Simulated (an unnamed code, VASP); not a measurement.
# Two plane-wave programs on Sn

The input INCAR:

```
SYSTEM = Sn
PREC = Accurate
ENCUT = 520
EDIFF = 1E-6
ISMEAR = 0
SIGMA = 0.15
LREAL = .False.
LASPH = .True.
NELM = 100
ALGO = Fast
ISIF = 2
LWAVE = .False.
LCHARG = .False.
GGA = PS
NBANDS = 13
```

Contents of KPOINTS:

```
Automatic mesh
0
Gamma
  18 18 18
  0 0 0
```

File POSCAR:

```
Sn
1.0
   -1.9135983374      1.9135983374      1.8946518192
    1.9135983374     -1.9135983374      1.8946518192
    1.8757053010      1.8757053010     -1.8946518192
Sn
1
Direct
    0.0000000000      0.0000000000      0.0000000000
```

Input for the unnamed code:

```yaml
crystal:
  lattice:
    - [-1.9135983374, 1.9135983374, 1.8946518192]
    - [1.9135983374, -1.9135983374, 1.8946518192]
    - [1.875705301, 1.875705301, -1.8946518192]
  atoms:
    - { symbol: Sn, position: [0.0, 0.0, 0.0] }
basis:
  ecutwfc: 420
kpoints:
  mp_grid: { grid: [18, 18, 18] }
hamiltonian:
  xc: pbesol
scf:
  occupations: { method: gaussian, width: 0.15 }
output:
  forces: true
  stress: true
  eigenvalues: true
```

Change from the starting cell: strain -0.0200 x Voigt [0, 0, 0, 0, 0, 1], atoms carried along.

Alike in both runs: task single point; functional PBEsol; k mesh 18 × 18 × 18; occupations gaussian, width 0.15 eV; no spin polarisation.

|  | VASP | unnamed code |
| --- | --- | --- |
| version | VASP 6.6.1 | unnamed code |
| potentials or method | VASP PAW PBE potentials, release 64 (Sn_d) | scalar-relativistic, plane waves, PAW |
| plane-wave cutoff (eV) | 520 | 420 |
| valence electrons in the cell | 14 | 14 |

```csv
,VASP,unnamed code,unnamed code less VASP
gap on the k mesh at the Fermi level (eV),none,none,-
pressure (GPa),-1.9,-1.9,0.00
"traceless stress, the component that is largest in VASP (GPa)",0.17,0.16,-0.003
```

VASP's potentials were made for PBE, not for PBEsol. A gap of «none» marks a metal or a gap that the smearing closes. The functional is the same, so the differences come from potentials, cutoffs and numerics.

How long it took:

|  | unnamed code | VASP |
| --- | --- | --- |
| wall time | 15 s | not given |
| run on | 1 thread | 1 core |
| processor | Arm Neoverse V1 | Intel Xeon Platinum 8259CL (Skylake/Cascade Lake) |
| launch command | `dft run input.yaml --threads 1 --pin off --max-ram 2560MiB --backend cpu --events-out ev --progress --plain --runs-dir out` | `mpirun -np 1 vasp_std > vasp.out` |

Each run was timed once on a shared host, so it is rough. A run may also have computed things that aren't shown. The unnamed code was a development build.
